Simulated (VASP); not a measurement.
Here is a VASP 6.6.1 calculation.

File INCAR:

```
SYSTEM = GaAs
ALGO = Normal ; EDIFF = 1E-6
ENCUT = 500 ; GGA = PE
GGA_COMPAT = .FALSE. ; ISIF = 2
ISMEAR = 0 ; LASPH = .TRUE.
LCHARG = .TRUE. ; LELF = .TRUE.
LREAL = .FALSE. ; LVHAR = .TRUE.
LWAVE = .FALSE. ; NBANDS = 16
NELM = 120 ; PREC = Accurate
SIGMA = 0.1
```

Contents of KPOINTS:

```
k-points
0
G
  6 6 6
  0 0 0
```

The input POSCAR:

```
GaAs
1.0
    0.0000000000      2.8265000000      2.8265000000
    2.8265000000      0.0000000000      2.8265000000
    2.8265000000      2.8265000000      0.0000000000
Ga As
1 1
Direct
    0.0000000000      0.0000000000      0.0000000000
    0.2500000000      0.2500000000      0.2500000000
```

Potentials or basis: VASP PAW PBE potentials, release 64 (Ga_d, As).

The run is started by

```sh
$ cat potpaw_PBE.64/Ga_d/POTCAR potpaw_PBE.64/As/POTCAR > POTCAR
$ mpirun -np 1 vasp_std > vasp.out
```

**Question.** Predict the pressure.

**Answer.** 3.5 GPa.

**Question.** Predict the band gap on the k mesh.

**Answer.** 0.52 eV.

Caveat: the cell stands under pressure; semilocal functionals underestimate gaps, and a narrow one can read as zero. A k mesh can miss the band edges.

The PBE single point behind this (2 atoms in its input) took 12 s on one MPI rank of Intel Xeon 8481C. The host was shared with other jobs, which can slow a run.
